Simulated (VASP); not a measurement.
# Ru in VASP: notebook

Ru is run at these levels: PBE+D3(BJ); tasks: single point, relaxation of the atoms.

All numbers are computed with VASP 6.6.1; they aren't measurements. Logs are shortened: lines on timing, memory, paths and dates and some standing lists are left out, and cuts for length are marked.

### 1 The cell of the first run

The cell holds a slab with vacuum, 16 atoms: a = 5.395 Å, b = 5.395 Å, c = 24.399 Å, α = 90.00°, β = 90.00°, γ = 120.00°.

### 2 Single point, PBE+D3(BJ)

The input, INCAR:

```
PREC = Accurate ; ENCUT = 520
EDIFF = 1E-6 ; ISMEAR = 0
SIGMA = 0.1 ; LREAL = Auto
LASPH = True ; NELM = 100
ALGO = Normal ; ISIF = 2
LWAVE = False ; LCHARG = False
LDIPOL = True ; IDIPOL = 3
DIPOL = 0.5 0.5 0.459 ; GGA = PE
IVDW = 12 ; NBANDS = 126
KPAR = 2
```

The input, KPOINTS:

```
Automatic mesh
0
Gamma
  4 4 1
```

The input, POSCAR:

```
Ru
1.0
    5.3951895498      0.0000000000      0.0000000000
   -2.6975947749      4.6723712083      0.0000000000
    0.0000000000      0.0000000000     24.3987269960
Ru
16
Direct
    0.3333333333      0.1666666667      0.3278859590
    0.3333333333      0.6666666667      0.3278859590
    0.8333333333      0.1666666667      0.3278859590
    0.8333333333      0.6666666667      0.3278859590
    0.1666666667      0.3333333333      0.4153048231
    0.1666666667      0.8333333333      0.4153048231
    0.6666666667      0.3333333333      0.4153048231
    0.6666666667      0.8333333333      0.4153048231
    0.3329718009      0.1665249612      0.5034686538
    0.3332752563      0.6666430535      0.5031929089
    0.8335153550      0.1663034213      0.5032298577
    0.8334776014      0.6672316283      0.5032176839
    0.1673867600      0.3343843282      0.5878679703
    0.1673309228      0.8330504674      0.5878661729
    0.6670519083      0.3335486909      0.5882203636
    0.6648964263      0.8324639891      0.5879451482
```

Potentials or basis: VASP PAW PBE potentials, release 64 (Ru_pv).

On the command line:

```
$ cat potpaw_PBE.64/Ru_pv/POTCAR > POTCAR
$ mpirun -np 2 vasp_std > vasp.out
```

OUTCAR:

```text
PREC = Accurate
   ENCUT = 520
   EDIFF = 1E-6
   ISMEAR = 0
   LREAL = Auto
   LASPH = True
   NELM = 100
   ISIF = 2
   GGA = PE
   IVDW = 12
 IVDW          = 12

 ion  position               nearest neighbor table
   1  0.333  0.167  0.328-   5 2.64   6 2.64   7 2.64   4 2.70   2 2.70   2 2.70   4 2.70   3 2.70
                             3 2.70
   2  0.333  0.667  0.328-   6 2.64   5 2.64   8 2.64   3 2.70   1 2.70   1 2.70   3 2.70   4 2.70
                             4 2.70
   3  0.833  0.167  0.328-   7 2.64   8 2.64   5 2.64   4 2.70   2 2.70   4 2.70   2 2.70   1 2.70
                             1 2.70
   4  0.833  0.667  0.328-   8 2.64   7 2.64   6 2.64   3 2.70   1 2.70   3 2.70   1 2.70   2 2.70
                             2 2.70
   5  0.167  0.333  0.415-   1 2.64   2 2.64   3 2.64  10 2.65  11 2.65   9 2.66   8 2.70   6 2.70
                             6 2.70   8 2.70   7 2.70   7 2.70
   6  0.167  0.833  0.415-   2 2.64   1 2.64   4 2.64  10 2.65  12 2.65   9 2.66   7 2.70   5 2.70
                             5 2.70   7 2.70   8 2.70   8 2.70
   7  0.667  0.333  0.415-   3 2.64   4 2.64   1 2.64  12 2.65  11 2.65   9 2.66   8 2.70   6 2.70
                             8 2.70   6 2.70   5 2.70   5 2.70
   8  0.667  0.833  0.415-   4 2.64   3 2.64   2 2.64  12 2.65  11 2.65  10 2.65   7 2.70   5 2.70
                             7 2.70   5 2.70   6 2.70   6 2.70
   9  0.333  0.167  0.503-  13 2.58  14 2.58  15 2.59   5 2.66   6 2.66   7 2.66  11 2.69  12 2.69
                            10 2.70  10 2.70  12 2.70  11 2.70
  10  0.333  0.667  0.503-  16 2.58  13 2.58  14 2.58   6 2.65   5 2.65   8 2.65  12 2.70  11 2.70
                             9 2.70   9 2.70  11 2.70  12 2.70
  11  0.834  0.166  0.503-  13 2.59  16 2.59  15 2.59   8 2.65   5 2.65   7 2.65  12 2.69   9 2.69
                            10 2.70  10 2.70   9 2.70  12 2.70
  12  0.833  0.667  0.503-  14 2.59  16 2.59  15 2.59   8 2.65   6 2.65   7 2.65  11 2.69   9 2.69
                            10 2.70  10 2.70   9 2.70  11 2.70
  13  0.167  0.334  0.588-   9 2.58  10 2.58  11 2.59  16 2.69  14 2.69  15 2.70  15 2.70  14 2.70
                            16 2.71
  14  0.167  0.833  0.588-   9 2.58  10 2.58  12 2.59  16 2.69  13 2.69  15 2.70  15 2.70  13 2.70
                            16 2.71
  15  0.667  0.334  0.588-   9 2.59  11 2.59  12 2.59  14 2.70  13 2.70  16 2.70  16 2.70  13 2.70
                            14 2.70
  16  0.665  0.832  0.588-  10 2.58  11 2.59  12 2.59  13 2.69  14 2.69  15 2.70  15 2.70  14 2.71
                            13 2.71

  LATTYP: Found a hexagonal cell.
 ALAT       =     5.3951895498
 C/A-ratio  =     4.5223113610

  Lattice vectors:

 A1 = (   5.3951895498,   0.0000000000,   0.0000000000)
 A2 = (  -2.6975947749,   4.6723712083,   0.0000000000)
 A3 = (   0.0000000000,   0.0000000000,  24.3987269960)

Analysis of symmetry for initial positions (statically):
=====================================================================
 Subroutine PRICEL returns:
 Original cell was already a primitive cell.

 Routine SETGRP: Setting up the symmetry group for a
 hexagonal supercell.

 Subroutine GETGRP returns: Found  1 space group operations
 (whereof  1 operations were pure point group operations)
 out of a pool of 24 trial point group operations.

The static configuration has the point symmetry C_1 .

Analysis of symmetry for dynamics (positions and initial velocities):
=====================================================================
 Subroutine PRICEL returns:
 Original cell was already a primitive cell.

 Routine SETGRP: Setting up the symmetry group for a
 hexagonal supercell.

 Subroutine GETGRP returns: Found  1 space group operations
 (whereof  1 operations were pure point group operations)
 out of a pool of 24 trial point group operations.

The dynamic configuration has the point symmetry C_1 .

 Subroutine INISYM returns: Found  1 space group operations
 (whereof  1 operations are pure point group operations),
 and found     1 'primitive' translations

----------------------------------------------------------------------------------------

                                     Primitive cell

  volume of cell :     615.0511

  direct lattice vectors                    reciprocal lattice vectors
     5.395189550  0.000000000  0.000000000     0.185350300  0.107012045  0.000000000
    -2.697594775  4.672371208  0.000000000     0.000000000  0.214024091  0.000000000
     0.000000000  0.000000000 24.398726996     0.000000000  0.000000000  0.040985745

  length of vectors
[... 57 lines left out ...]
  Shift w.r.t. Gamma in fractional coordinates (k-lattice)
     0.000000000  0.000000000  0.000000000

 Subroutine IBZKPT returns following result:
 ===========================================

 Found     10 irreducible k-points:

 Following reciprocal coordinates:
            Coordinates               Weight
  0.000000  0.000000  0.000000      1.000000
  0.250000  0.000000  0.000000      2.000000
  0.000000  0.250000  0.000000      2.000000
 -0.250000  0.250000  0.000000      2.000000
  0.500000  0.000000  0.000000      1.000000
  0.000000  0.500000  0.000000      1.000000
  0.500000  0.500000  0.000000      1.000000
  0.250000  0.250000  0.000000      2.000000
 -0.250000  0.500000  0.000000      2.000000
  0.500000  0.250000  0.000000      2.000000
   k-points           NKPTS =     10   k-points in BZ     NKDIM =     10   number of bands    NBANDS=    126
   number of dos      NEDOS =    301   number of ions     NIONS =     16
   total plane-waves  NPLWV = 307200
   dimension x,y,z NGX =    40 NGY =   40 NGZ =  192
   dimension x,y,z NGXF=    80 NGYF=   80 NGZF=  384
   ions per type =              16
   NGX,Y,Z   is equivalent  to a cutoff of  12.33, 12.33, 13.08 a.u.
   NGXF,Y,Z  is equivalent  to a cutoff of  24.65, 24.65, 26.16 a.u.
 SYSTEM =  unknown system
   PREC   = accura    normal or accurate (medium, high low for compatibility)
   ISTART =      0    job   : 0-new  1-cont  2-samecut
   ICHARG =      2    charge: 1-file 2-atom 10-const
   ISPIN  =      1    spin polarized calculation?
   LNONCOLLINEAR =      F non collinear calculations
   LSORBIT =      F    spin-orbit coupling
   LASPH  =      T    aspherical Exc in radial PAW
   ENCUT  =  520.0 eV  38.22 Ry    6.18 a.u.  10.03 10.03 45.37*2*pi/ulx,y,z
   NELM   =    100;   NELMIN=  2; NELMDL= -5     # of ELM steps
   EDIFF  = 0.1E-05   stopping-criterion for ELM
   LREAL  =      T    real-space projection
   EDIFFG = 0.1E-04   stopping-criterion for IOM
   NSW    =      0    number of steps for IOM
   IBRION =     -1    ionic relax: 0-MD 1-quasi-New 2-CG
   NFREE  =      0    steps in history (QN), initial steepest desc. (CG)
   ISIF   =      2    stress and relaxation
   ISYM   =      2    0-nonsym 1-usesym 2-fastsym
   POTIM  = 0.5000    time-step for ionic-motion
   TEBEG  =    0.0;   TEEND  =   0.0 temperature during run
   PSTRESS=    0.0 pullay stress
   NELECT =     224.0000    total number of electrons
   NUPDOWN=      -1.0000    fix difference up-down
   EMIN   =  10.00;   EMAX   =-10.00  energy-range for DOS
   EFERMI =   0.00;   METHOD = LEGACY
   ISMEAR =     0;   SIGMA  =   0.10  broadening in eV -4-tet -1-fermi 0-gaus
   EFERMI_NEDOS =   21; number of points for ismear=-14 and -15
   IALGO  =     38    algorithm
   IMIX   =      4    mixing-type and parameters
     AMIX     =   0.40;   BMIX     =  1.00
     AMIX_MAG =   1.60;   BMIX_MAG =  1.00
  volume/ion in A,a.u.               =      38.44       259.41
  Fermi-wavevector in a.u.,A,eV,Ry     =   1.169106  2.209289 18.596553  1.366808
  Thomas-Fermi vector in A             =   2.305583
   LORBIT       =      0    0 simple, 1 ext, 2 COOP (PROOUT), +10 PAW based schemes
   GGA     = PE    functional components
   LHFCALC =     F    Hartree Fock is set to
   AEXX    =    0.0000 exact exchange contribution
   IVDW    =    12    specifies the selected vdW correction
   LEPSILON=     F    determine dielectric tensor
   LRPA    =     F    only Hartree local field effects (RPA)
 non-spin polarized calculation
 Gauss-broadening in eV      SIGMA  =   0.10
  energy-cutoff  :      520.00
  volume of cell :      615.05
 maximum number of plane-waves:     16618
   NGX = 21   NGY = 21   NGZ = 91

 dipolmoment           0.000000      0.000000      0.010439 electrons x Angstroem

 number of electron     224.0000035 magnetization

 dipolmoment           0.000000      0.000000     -0.005668 electrons x Angstroem

 Free energy of the ion-electron system (eV)
  ---------------------------------------------------
  ext. energy  EPLUGINS =         0.00000000
  ---------------------------------------------------
  free energy    TOTEN  =      -139.36816612 eV

  energy without entropy =     -139.21273244  energy(sigma->0) =     -139.29044928

 E-fermi :   1.3836     XC(G=0):  -5.7970

 val. band max:        1.3770554325   @ k =   0.5000   0.0000   0.0000
 cond. band min:       1.4116254320   @ k =  -0.2500   0.2500   0.0000
 fundamental gap:      0.0345699995
 Fermi energy:         1.3835814088

 k-point     1 :       0.0000    0.0000    0.0000
  band No.  band energies     occupation
      1     -42.3194      2.00000
      2     -42.3180      2.00000
      3     -42.3128      2.00000
      4     -42.2834      2.00000
      5     -42.2336      2.00000
      6     -42.2314      2.00000
[... 1259 lines left out ...]
    123       2.2011      0.00000
    124       2.4278      0.00000
 [bands above 124 left out]

------------------------ aborting loop because EDIFF is reached ----------------------------------------

 vacuum level on the upper side and lower side of the slab       (xc-potential included)        -0.184        -0.143

 Edisp (eV)   -7.37611

 E8    (eV) :    -3.4925

  FORCE on cell =-STRESS in cart. coord.  units (eV):
  Direction    XX          YY          ZZ          XY          YZ          ZX
  --------------------------------------------------------------------------------------
  -------------------------------------------------------------------------------------
  Total     -12.04442   -12.04524    -5.12681    -0.00021    -0.00386     0.00196
  in kB     -31.37512   -31.37725   -13.35510    -0.00054    -0.01007     0.00510
  external pressure =      -25.37 kB  Pullay stress =        0.00 kB

 VOLUME and BASIS-vectors are now :
 -----------------------------------------------------------------------------
  energy-cutoff  :      520.00
  volume of cell :      615.05
      direct lattice vectors                 reciprocal lattice vectors
     5.395189550  0.000000000  0.000000000     0.185350300  0.107012045  0.000000000
    -2.697594775  4.672371208  0.000000000     0.000000000  0.214024091  0.000000000
     0.000000000  0.000000000 24.398726996     0.000000000  0.000000000  0.040985745

 POSITION                                       TOTAL-FORCE (eV/Angst)
 -----------------------------------------------------------------------------------
      1.34880      0.77873      8.00000        -0.006872     -0.004115      0.611494
     -0.00000      3.11491      8.00000        -0.001836     -0.001035      0.605015
      4.04639      0.77873      8.00000         0.006769     -0.001528      0.601865
      2.69759      3.11491      8.00000         0.002196      0.006603      0.601622
      0.00000      1.55746     10.13291         0.009039     -0.011373     -0.622562
     -1.34880      3.89364     10.13291        -0.005249      0.014475     -0.621793
[... 8 lines left out ...]
      2.69909      1.55846     14.35183        -0.005122     -0.002868     -0.061747
      1.34159      3.88958     14.34511         0.029831      0.017301      0.030646
 -----------------------------------------------------------------------------------
    total drift:                               -0.000758      0.000041     -0.025451

  FREE ENERGIE OF THE ION-ELECTRON SYSTEM (eV)
  ---------------------------------------------------
  free  energy   TOTEN  =      -146.7442764973 eV

  energy  without entropy=     -146.5888428184  energy(sigma->0) =     -146.66655966

 vacuum level on the upper side and lower side of the slab         6.211         6.252
```

It took 11 min on 2 MPI ranks of AMD EPYC 9R45 (Zen 5), shared host; peak memory 0.89 GiB.

What came out:

- Free energy: -146.7443 eV
- Largest force: 0.623 eV/Å
- Band gap on the k mesh: zero (bands 112 and 113 overlap by 1.24 eV)
- Dispersion energy per atom: -0.461 eV

Forces in eV/Å, atoms in the order of the input:
```
Ru  -0.007 -0.004  0.611
Ru  -0.002 -0.001  0.605
Ru   0.007 -0.002  0.602
Ru   0.002  0.007  0.602
Ru   0.009 -0.011 -0.623
Ru  -0.005  0.014 -0.622
Ru  -0.008 -0.005 -0.582
Ru   0.002  0.003 -0.623
Ru   0.054  0.029 -0.074
Ru   0.004  0.004 -0.008
Ru  -0.054  0.028  0.010
Ru   0.000 -0.060  0.014
Ru  -0.007 -0.020  0.060
Ru  -0.019  0.004  0.059
Ru  -0.005 -0.003 -0.062
Ru   0.030  0.017  0.031
```

### 3 Relaxation of the atoms, PBE+D3(BJ)

This run uses another cell than the first one.

The input, INCAR:

```
PREC = Accurate ; ENCUT = 520
EDIFF = 1E-6 ; ISMEAR = 0
SIGMA = 0.1 ; LREAL = Auto
LASPH = True ; NELM = 60
ALGO = Normal ; ISIF = 2
LWAVE = False ; LCHARG = False
LDIPOL = True ; IDIPOL = 3
DIPOL = 0.5 0.5 0.500 ; GGA = PE
IVDW = 12 ; IBRION = 2
NSW = 90 ; EDIFFG = -0.03
KPAR = 2
```

KPOINTS is that of step 2.

The input, POSCAR:

```
Ru
1.0
    5.3951895498      0.0000000000      0.0000000000
   -2.6975947749      4.6723712083      0.0000000000
    0.0000000000      0.0000000000     22.3987269960
Ru
16
Selective dynamics
Direct
    0.3333333333      0.1666666667      0.3571631549  F F F
    0.3333333333      0.6666666667      0.3571631549  F F F
    0.8333333333      0.1666666667      0.3571631549  F F F
    0.8333333333      0.6666666667      0.3571631549  F F F
    0.1666666667      0.3333333333      0.4523877183  F F F
    0.1666666667      0.8333333333      0.4523877183  F F F
    0.6666666667      0.3333333333      0.4523877183  F F F
    0.6666666667      0.8333333333      0.4523877183  F F F
    0.3333333333      0.1666666667      0.5476122817  T T T
    0.3333333333      0.6666666667      0.5476122817  T T T
    0.8333333333      0.1666666667      0.5476122817  T T T
    0.8333333333      0.6666666667      0.5476122817  T T T
    0.1666666667      0.3333333333      0.6428368451  T T T
    0.1666666667      0.8333333333      0.6428368451  T T T
    0.6666666667      0.3333333333      0.6428368451  T T T
    0.6666666667      0.8333333333      0.6428368451  T T T
```

Potentials or basis: VASP PAW PBE potentials, release 64 (Ru_pv).

On the command line:

```
$ cat potpaw_PBE.64/Ru_pv/POTCAR > POTCAR
$ mpirun -np 2 vasp_std > vasp.out
```

Run time: 8.6 min. Hardware: 2 MPI ranks of AMD EPYC 9R45 (Zen 5), shared host; peak memory 0.73 GiB.

The run converged. Its results:

| Property | Result |
| --- | --- |
| Free energy | -146.7521 eV |
| Energy gained by relaxing | 5.0 meV/atom |
| Ionic steps | 5 |
| Band gap on the k mesh | zero (bands 112 and 113 overlap by 1.23 eV) |
| Dispersion energy per atom | -0.461 eV |

The path:
| step | energy change (eV) | largest force on free atoms (eV/Å) | pressure (GPa) |
| --- | --- | --- | --- |
| 1 | 0.0000 | 0.6313 | -3.62 |
| 2 | -0.0755 | 0.0793 | -3.15 |
| 3 | -0.0755 | 0.0736 | -3.14 |
| 4 | -0.0773 | 0.0597 | -3.08 |
| 5 | -0.0805 | 0.0275 | -2.90 |

Final structure:
```yaml
crystal:
  lattice:
    - [5.39519, 0.00000, 0.00000]
    - [-2.69759, 4.67237, 0.00000]
    - [0.00000, 0.00000, 22.39873]
  atoms:
    - { symbol: Ru, position: [0.33333, 0.16667, 0.35716] }
    - { symbol: Ru, position: [0.33333, 0.66667, 0.35716] }
    - { symbol: Ru, position: [0.83333, 0.16667, 0.35716] }
    - { symbol: Ru, position: [0.83333, 0.66667, 0.35716] }
    - { symbol: Ru, position: [0.16667, 0.33333, 0.45239] }
    - { symbol: Ru, position: [0.16667, 0.83333, 0.45239] }
    - { symbol: Ru, position: [0.66667, 0.33333, 0.45239] }
    - { symbol: Ru, position: [0.66667, 0.83333, 0.45239] }
    - { symbol: Ru, position: [0.33333, 0.16667, 0.54846] }
    - { symbol: Ru, position: [0.33333, 0.66667, 0.54846] }
    - { symbol: Ru, position: [0.83333, 0.16667, 0.54846] }
    - { symbol: Ru, position: [0.83333, 0.66667, 0.54846] }
    - { symbol: Ru, position: [0.16667, 0.33333, 0.64084] }
    - { symbol: Ru, position: [0.16667, 0.83333, 0.64084] }
    - { symbol: Ru, position: [0.66667, 0.33333, 0.64084] }
    - { symbol: Ru, position: [0.66667, 0.83333, 0.64084] }
```

Levels at points of the mesh, in eV from the Fermi level:
| k point | band 107 | band 108 | band 109 | band 110 | band 111 | band 112 | band 113 | band 114 | band 115 | band 116 |
| --- | --- | --- | --- | --- | --- | --- | --- | --- | --- | --- |
| (0.00, 0.00, 0.00) | 0.15 | 0.17 | 0.17 | 0.17 | 0.98 | 0.98 | 1.05 | 1.05 | 1.05 | 1.12 |
| (0.50, 0.00, 0.00) | -0.72 | -0.72 | -0.62 | -0.62 | -0.59 | -0.59 | -0.08 | -0.08 | -0.01 | -0.01 |

(Continued in part 2 of 2.)

The gap in the log of VASP goes by the Fermi energy; the results here count the filled bands.